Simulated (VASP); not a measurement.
The system is PbSe2.

```xyz
3
Lattice="2.0032 1.1565 5.6710 -2.0032 1.1565 5.6710 0.0000 -2.3131 5.6710" Properties=species:S:1:pos:R:3 pbc="T T T"
Pb    0.0000    0.0000   -0.0218
Se    0.0000    0.0000    7.4824
Se    0.0000    0.0000    3.8814
```

Base run:

```yaml
Program: VASP 6.6.1
Functional: PBEsol
Potentials_or_basis: VASP PAW PBE potentials, release 64 (Pb_d, Se)
Cutoff: 500 eV
k_mesh: 6 × 6 × 6
Occupations: fermi-dirac, width 0.02 eV
Spin: no spin polarisation
```

Its results: band gap on the k mesh zero (bands 13 and 14 overlap by 1.48 eV); pressure -0.8 GPa; largest force 0.242 eV/Å.

Task: The run is repeated on the same cell with these changes: functional from PBEsol to PBE. What comes out?

Result: Band gap on the k mesh zero (bands 13 and 14 overlap by 1.48 eV); pressure 2.4 GPa; largest force 0.257 eV/Å.

PBE binds less tightly than PBEsol, so the same cell stands under more pressure.

Caveats: spin-orbit coupling is left out, which moves the levels of the heavy elements; the PAW data sets were made with another functional, which shifts forces and pressure a little (at least some runs).

Wall time of the runs with 3 atoms in the input: PBEsol single point, 74 s on one MPI rank of Intel Xeon (Emerald Rapids); PBE single point, 1.9 min on one MPI rank of Intel Xeon 8481C. Launch command: `mpirun -np 1 vasp_std > vasp.out`. This isn't a like-for-like benchmark. The hosts were shared with other jobs.
